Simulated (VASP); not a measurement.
Wanted: the native input for a VASP 6.6.1 run.

```yaml
Task: relaxation of cell and atoms
Functional: HF
Potentials_or_basis: VASP PAW PBE potentials, release 64 (Ga_d, N)
Cutoff: 600 eV
k_mesh: 5 × 5 × 5
Occupations: fermi-dirac, width 0.05 eV
Spin: no spin polarisation
Dipole_correction: no
Grid_for_exact_exchange_PRECFOCK: Normal
Further_INCAR_settings: ALGO = Normal; EDIFF = 1e-07; IBRION = 2; EDIFFG = -0.01; NSW = 60; ISIF = 3
Share_of_exact_exchange: 1
```

Crystal: GaN.

```
CELL_PARAMETERS angstrom
2.98064 0.00000 0.00000
-1.49032 2.58131 0.00000
0.00000 0.00000 2.68337
ATOMIC_POSITIONS crystal
Ga 0.66667 0.33333 0.50000
N 0.00000 0.00000 0.00000
```

The input as run:

POSCAR

```
GaN
1.0
    2.9806400000      0.0000000000      0.0000000000
   -1.4903200000      2.5813100000      0.0000000000
    0.0000000000      0.0000000000      2.6833700000
Ga N
1 1
Direct
    0.6666700000      0.3333300000      0.5000000000
    0.0000000000      0.0000000000      0.0000000000
```

INCAR.step1

```
SYSTEM = GaN
PREC = Accurate
ENCUT = 600
EDIFF = 1E-5
ISMEAR = -1
SIGMA = 0.05
LREAL = .False.
LASPH = .True.
NELM = 100
ALGO = Normal
LWAVE = .True.
LCHARG = .False.
GGA = PE
NBANDS = 16
```

INCAR.step2

```
SYSTEM = GaN
PREC = Accurate
ENCUT = 600
EDIFF = 1E-7
ISMEAR = -1
SIGMA = 0.05
LREAL = .False.
LASPH = .True.
NELM = 100
ALGO = Normal
ISIF = 3
LWAVE = .False.
LCHARG = .False.
GGA = PE
LHFCALC = .True.
AEXX = 1.0
ALDAC = 0.0
AGGAC = 0.0
PRECFOCK = Normal
IBRION = 2
NSW = 60
EDIFFG = -0.01
ISTART = 1
```

KPOINTS

```
regular mesh
0
Gamma
  5 5 5
  0 0 0
```

Potentials or basis: VASP PAW PBE potentials, release 64 (Ga_d, N).

The run is started by

```console
$ cat potpaw_PBE.64/Ga_d/POTCAR potpaw_PBE.64/N/POTCAR > POTCAR
$ cp INCAR.step1 INCAR
$ mpirun -np 1 vasp_std > vasp.out
$ cp INCAR.step2 INCAR
$ mpirun -np 1 vasp_std > vasp.out
```

Results of the run:

The relaxed volume is 9.76 Å³/atom, the relaxed cell is a = 2.922 Å, b = 2.922 Å, c = 2.639 Å, α = 90.00°, β = 90.00°, γ = 120.00° and the space group after relaxing (to 0.1 Å) is P-6m2 (No. 187). The energy gained by relaxing is 23.3 meV/atom. The ionic steps are 6 and the pressure after relaxing is 0.1 GPa. The band gap on the k mesh is 8.24 eV (least direct gap 9.87 eV).

Caveat: the k points lie up to 0.50 Å⁻¹ apart in the final cell; the PAW data sets were made with another functional, which shifts forces and pressure a little.

It took 78 min on 1 thread of Intel(R) Xeon(R) 6975P-C (Granite Rapids), on a shared host, peak memory 0.16 GiB.
